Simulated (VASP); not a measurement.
# Be (P6_3/mmc) in VASP: a series of runs

Be is run at these levels: PBE; tasks: single point, relaxation of cell and atoms.

Program: VASP 6.6.1. These are calculated values, not measurements. Logs are shortened: lines on timing, memory, paths and dates and some standing lists are left out, and cuts for length are marked.

## Step 1: The cell of the first run

The structure is hexagonal, space group P6_3/mmc (No. 194). Conventional cell: a = 2.263 Å, b = 2.263 Å, c = 3.567 Å, α = 90.00°, β = 90.00°, γ = 120.00°. Within 2.9 Å of Be (site symmetry -6m2) lie 12 Be at 2.21 to 2.26 Å.

## Step 2: Single point, PBE

Contents of INCAR:

```
SYSTEM = Be
PREC = Accurate
ENCUT = 520
EDIFF = 1E-6
ISMEAR = 0
SIGMA = 0.1
LREAL = .False.
LASPH = .True.
NELM = 100
ALGO = Normal
ISIF = 2
LWAVE = .False.
LCHARG = .False.
GGA = PE
NBANDS = 9
```

Contents of KPOINTS:

```
regular mesh
0
Gamma
  21 21 12
  0 0 0
```

Contents of POSCAR:

```
Be
1.0
    2.2626474016      0.0000000000      0.0000000000
   -1.1313237008      1.9595101296      0.0000000000
    0.0000000000      0.0000000000      3.5666391101
Be
2
Direct
    0.3333333333      0.6666666667      0.2500000000
    0.6666666667      0.3333333333      0.7500000000
```

Potentials or basis: VASP PAW PBE potentials, release 64 (Be).

Started as:

```
cat potpaw_PBE.64/Be/POTCAR > POTCAR
mpirun -np 1 vasp_std > vasp.out
```

OUTCAR:

```text
SYSTEM = Be
   PREC = Accurate
   ENCUT = 520
   EDIFF = 1E-6
   ISMEAR = 0
   LREAL = .False.
   LASPH = .True.
   NELM = 100
   ISIF = 2
   GGA = PE

 ion  position               nearest neighbor table
   1  0.333  0.667  0.250-   2 2.21   2 2.21   2 2.21   2 2.21   2 2.21   2 2.21
   2  0.667  0.333  0.750-   1 2.21   1 2.21   1 2.21   1 2.21   1 2.21   1 2.21

  LATTYP: Found a hexagonal cell.
 ALAT       =     2.2626474016
 C/A-ratio  =     1.5763123797

  Lattice vectors:

 A1 = (   2.2626474016,   0.0000000000,   0.0000000000)
 A2 = (  -1.1313237008,   1.9595101296,   0.0000000000)
 A3 = (   0.0000000000,   0.0000000000,   3.5666391101)

Analysis of symmetry for initial positions (statically):
=====================================================================
 Subroutine PRICEL returns:
 Original cell was already a primitive cell.

 Routine SETGRP: Setting up the symmetry group for a
 hexagonal supercell.

 Subroutine GETGRP returns: Found 24 space group operations
 (whereof 12 operations were pure point group operations)
 out of a pool of 24 trial point group operations.

The static configuration has the point symmetry D_3d.
 The point group associated with its full space group is D_6h.

Analysis of symmetry for dynamics (positions and initial velocities):
=====================================================================
 Subroutine PRICEL returns:
 Original cell was already a primitive cell.

 Routine SETGRP: Setting up the symmetry group for a
 hexagonal supercell.

 Subroutine GETGRP returns: Found 24 space group operations
 (whereof 12 operations were pure point group operations)
 out of a pool of 24 trial point group operations.

The dynamic configuration has the point symmetry D_3d.
 The point group associated with its full space group is D_6h.

 Subroutine INISYM returns: Found 24 space group operations
 (whereof 12 operations are pure point group operations),
 and found     1 'primitive' translations

----------------------------------------------------------------------------------------

                                     Primitive cell

  volume of cell :      15.8133

  direct lattice vectors                    reciprocal lattice vectors
     2.262647402  0.000000000  0.000000000     0.441960157  0.255165815  0.000000000
    -1.131323701  1.959510130  0.000000000     0.000000000  0.510331631  0.000000000
     0.000000000  0.000000000  3.566639110     0.000000000  0.000000000  0.280375998

  length of vectors
     2.262647402  2.262647402  3.566639110     0.510331631  0.510331631  0.280375998

  position of ions in fractional coordinates (direct lattice)
     0.333333333  0.666666667  0.250000000
     0.666666667  0.333333333  0.750000000

  ion indices of the primitive-cell ions
   primitive index   ion index
                 1           1
                 2           2

----------------------------------------------------------------------------------------

 KPOINTS: regular mesh

Automatic generation of k-mesh.
 Grid dimensions read from file:
 generate k-points for:   21   21   12

 Generating k-lattice:

  Cartesian coordinates                     Fractional coordinates (reciprocal lattice)
     0.021045722  0.012150753  0.000000000     0.047619048  0.000000000  0.000000000
     0.000000000  0.024301506  0.000000000     0.000000000  0.047619048  0.000000000
     0.000000000  0.000000000  0.023364666     0.000000000  0.000000000  0.083333333

  Length of vectors
     0.024301506  0.024301506  0.023364666

  Shift w.r.t. Gamma in fractional coordinates (k-lattice)
     0.000000000  0.000000000  0.000000000

 Subroutine IBZKPT returns following result:
 ===========================================

 Found    336 irreducible k-points:

 Following reciprocal coordinates:
            Coordinates               Weight
  0.000000  0.000000  0.000000      1.000000
  0.047619  0.000000  0.000000      6.000000
  0.095238  0.000000  0.000000      6.000000
  0.142857  0.000000  0.000000      6.000000
  0.190476  0.000000  0.000000      6.000000
  0.238095  0.000000  0.000000      6.000000
[... 16 lines left out ...]
  0.142857  0.095238  0.000000     12.000000
  0.190476  0.095238  0.000000     12.000000
 [... further k-points ...]
   k-points           NKPTS =    336   k-points in BZ     NKDIM =    336   number of bands    NBANDS=      9
   number of dos      NEDOS =    301   number of ions     NIONS =      2
   total plane-waves  NPLWV =   9072
   dimension x,y,z NGX =    18 NGY =   18 NGZ =   28
   dimension x,y,z NGXF=    36 NGYF=   36 NGZF=   56
   ions per type =               2
   NGX,Y,Z   is equivalent  to a cutoff of  13.23, 13.23, 13.05 a.u.
   NGXF,Y,Z  is equivalent  to a cutoff of  26.45, 26.45, 26.10 a.u.
 SYSTEM =  Be
   PREC   = accura    normal or accurate (medium, high low for compatibility)
   ISTART =      0    job   : 0-new  1-cont  2-samecut
   ICHARG =      2    charge: 1-file 2-atom 10-const
   ISPIN  =      1    spin polarized calculation?
   LNONCOLLINEAR =      F non collinear calculations
   LSORBIT =      F    spin-orbit coupling
   LASPH  =      T    aspherical Exc in radial PAW
   ENCUT  =  520.0 eV  38.22 Ry    6.18 a.u.   4.21  4.21  6.63*2*pi/ulx,y,z
   NELM   =    100;   NELMIN=  2; NELMDL= -5     # of ELM steps
   EDIFF  = 0.1E-05   stopping-criterion for ELM
   LREAL  =      F    real-space projection
   EDIFFG = 0.1E-04   stopping-criterion for IOM
   NSW    =      0    number of steps for IOM
   IBRION =     -1    ionic relax: 0-MD 1-quasi-New 2-CG
   NFREE  =      0    steps in history (QN), initial steepest desc. (CG)
   ISIF   =      2    stress and relaxation
   ISYM   =      2    0-nonsym 1-usesym 2-fastsym
   POTIM  = 0.5000    time-step for ionic-motion
   TEBEG  =    0.0;   TEEND  =   0.0 temperature during run
   PSTRESS=    0.0 pullay stress
   NELECT =       4.0000    total number of electrons
   NUPDOWN=      -1.0000    fix difference up-down
   EMIN   =  10.00;   EMAX   =-10.00  energy-range for DOS
   EFERMI =   0.00;   METHOD = LEGACY
   ISMEAR =     0;   SIGMA  =   0.10  broadening in eV -4-tet -1-fermi 0-gaus
   EFERMI_NEDOS =   21; number of points for ismear=-14 and -15
   IALGO  =     38    algorithm
   IMIX   =      4    mixing-type and parameters
     AMIX     =   0.40;   BMIX     =  1.00
     AMIX_MAG =   1.60;   BMIX_MAG =  1.00
  volume/ion in A,a.u.               =       7.91        53.36
  Fermi-wavevector in a.u.,A,eV,Ry     =   1.035349  1.956527 14.584746  1.071949
  Thomas-Fermi vector in A             =   2.169688
   LORBIT       =      0    0 simple, 1 ext, 2 COOP (PROOUT), +10 PAW based schemes
   GGA     = PE    functional components
   LHFCALC =     F    Hartree Fock is set to
   AEXX    =    0.0000 exact exchange contribution
   IVDW    =     0    specifies the selected vdW correction
   LEPSILON=     F    determine dielectric tensor
   LRPA    =     F    only Hartree local field effects (RPA)
 non-spin polarized calculation
 Gauss-broadening in eV      SIGMA  =   0.10
  energy-cutoff  :      520.00
  volume of cell :       15.81
 maximum number of plane-waves:       446
 NGX is ok and might be reduce to    18

 number of electron       4.0000000 magnetization

 Free energy of the ion-electron system (eV)
  ---------------------------------------------------
  ext. energy  EPLUGINS =         0.00000000
  ---------------------------------------------------
  free energy    TOTEN  =        -7.53054636 eV

  energy without entropy =       -7.52900811  energy(sigma->0) =       -7.52977723

 E-fermi :   7.0664     XC(G=0): -10.6054

 val. band max:        7.0279474627   @ k =   0.2857   0.2381   0.0833
 cond. band min:       7.0684660240   @ k =   0.3333   0.2857   0.3333
 fundamental gap:      0.0405185613
 Fermi energy:         7.0663782759

 k-point     1 :       0.0000    0.0000    0.0000
  band No.  band energies     occupation
      1      -4.3265      2.00000
      2       2.5739      2.00000
      3       8.1178      0.00000
      4      23.0417      0.00000
      5      23.0417      0.00000
      6      25.8829      0.00000
      7      25.8829      0.00000
      8      27.9242      0.00000
      9      34.1448      0.00000

 k-point     2 :       0.0476    0.0000    0.0000
  band No.  band energies     occupation
      1      -4.2613      2.00000
      2       2.6594      2.00000
      3       8.1376      0.00000
      4      22.4881      0.00000
      5      22.6152      0.00000
      6      25.8899      0.00000
      7      26.1175      0.00000
      8      27.8058      0.00000
      9      32.9618      0.00000

 k-point     3 :       0.0952    0.0000    0.0000
  band No.  band energies     occupation
      1      -4.0654      2.00000
      2       2.9158      2.00000
      3       8.1937      0.00000
      4      21.0792      0.00000
      5      21.7027      0.00000
      6      25.8614      0.00000
      7      26.4241      0.00000
      8      27.4045      0.00000
      9      31.1732      0.00000

 k-point     4 :       0.1429    0.0000    0.0000
  band No.  band energies     occupation
      1      -3.7388      2.00000
      2       3.3425      2.00000
      3       8.2747      0.00000
      4      19.2491      0.00000
      5      20.6816      0.00000
      6      25.7062      0.00000
      7      26.4315      0.00000
      8      26.5932      0.00000
      9      29.2792      0.00000

 k-point     5 :       0.1905    0.0000    0.0000
  band No.  band energies     occupation
      1      -3.2812      2.00000
      2       3.9383      2.00000
      3       8.3506      0.00000
      4      17.3246      0.00000
      5      19.6972      0.00000
      6      25.1769      0.00000
      7      25.2514      0.00000
      8      26.1394      0.00000
      9      27.7232      0.00000

 k-point     6 :       0.2381    0.0000    0.0000
  band No.  band energies     occupation
      1      -2.6932      2.00000
      2       4.7012      2.00000
      3       8.3505      0.00000
      4      15.5420      0.00000
      5      18.8090      0.00000
      6      23.4362      0.00000
      7      23.9188      0.00000
      8      25.6874      0.00000
      9      26.9773      0.00000
[... 169 lines left out ...]
 k-point    21 :       0.4762    0.0476    0.0000
  band No.  band energies     occupation
      1       2.0815      2.00000
      2       3.9422      2.00000
      3      10.7206      0.00000
      4      13.5630      0.00000
      5      13.7681      0.00000
      6      15.1833      0.00000
      7      18.1615      0.00000
      8      23.8473      0.00000
      9      27.0572      0.00000

 k-point    22 :       0.0952    0.0952    0.0000
  band No.  band energies     occupation
      1      -3.5425      2.00000
      2       3.5981      2.00000
      3       8.3240      0.00000
      4      18.8188      0.00000
      5      19.4534      0.00000
      6      25.7205      0.00000
      7      26.0544      0.00000
      8      26.1523      0.00000
      9      30.1032      0.00000

 k-point    23 :       0.1429    0.0952    0.0000
  band No.  band energies     occupation
      1      -3.0844      2.00000
      2       4.1931      2.00000
      3       8.4056      0.00000
      4      17.0387      0.00000
      5      18.4231      0.00000
      6      24.9382      0.00000
      7      25.1475      0.00000
      8      25.5169      0.00000
      9      29.4439      0.00000

 k-point    24 :       0.1905    0.0952    0.0000
  band No.  band energies     occupation
      1      -2.4952      2.00000
      2       4.9551      2.00000
      3       8.4326      0.00000
      4      15.2462      0.00000
      5      17.5298      0.00000
      6      23.3097      0.00000
      7      24.0340      0.00000
      8      25.0338      0.00000
      9      28.8310      0.00000

 [... further k-points ...]
[... 5 lines left out ...]
  --------------------------------------------------------------------------------------
  -------------------------------------------------------------------------------------
  Total        0.0139719      0.0139719      0.0183306      0.0000000      0.0000000      0.0000000
  in kB        1.4156055      1.4156055      1.8572168      0.0000000      0.0000000      0.0000000
  external PRESSURE =       1.5628092 kB  Pullay stress =       0.0000000 kB

 VOLUME and BASIS-vectors are now :
 -----------------------------------------------------------------------------
  energy-cutoff  :      520.00
  volume of cell :       15.81
      direct lattice vectors                 reciprocal lattice vectors
     2.262647402  0.000000000  0.000000000     0.441960157  0.255165815  0.000000000
    -1.131323701  1.959510130  0.000000000     0.000000000  0.510331631  0.000000000
     0.000000000  0.000000000  3.566639110     0.000000000  0.000000000  0.280375998

 POSITION                                       TOTAL-FORCE (eV/Angst)
 -----------------------------------------------------------------------------------
     -0.00000      1.30634      0.89166         0.000000     -0.000000      0.000000
      1.13132      0.65317      2.67498        -0.000000      0.000000      0.000000
 -----------------------------------------------------------------------------------
    total drift:                                0.000000     -0.000000      0.000000

  FREE ENERGIE OF THE ION-ELECTRON SYSTEM (eV)
  ---------------------------------------------------
  free  energy   TOTEN  =        -7.5305463591 eV

  energy  without entropy=       -7.5290081070  energy(sigma->0) =       -7.52977723
```

Run time: 20 s. Hardware: 1 thread of Intel Xeon Platinum 8559C (Emerald Rapids), shared host; peak memory 0.15 GiB.

What came out:

```yaml
Free_energy: -7.5305 eV
Pressure: 0.2 GPa
Band_gap_on_the_k_mesh: zero (bands 2 and 3 overlap by 2.09 eV)
```

(Part 1 of 2 ends here.)

The gap in the log of VASP goes by the Fermi energy; the results here count the filled bands.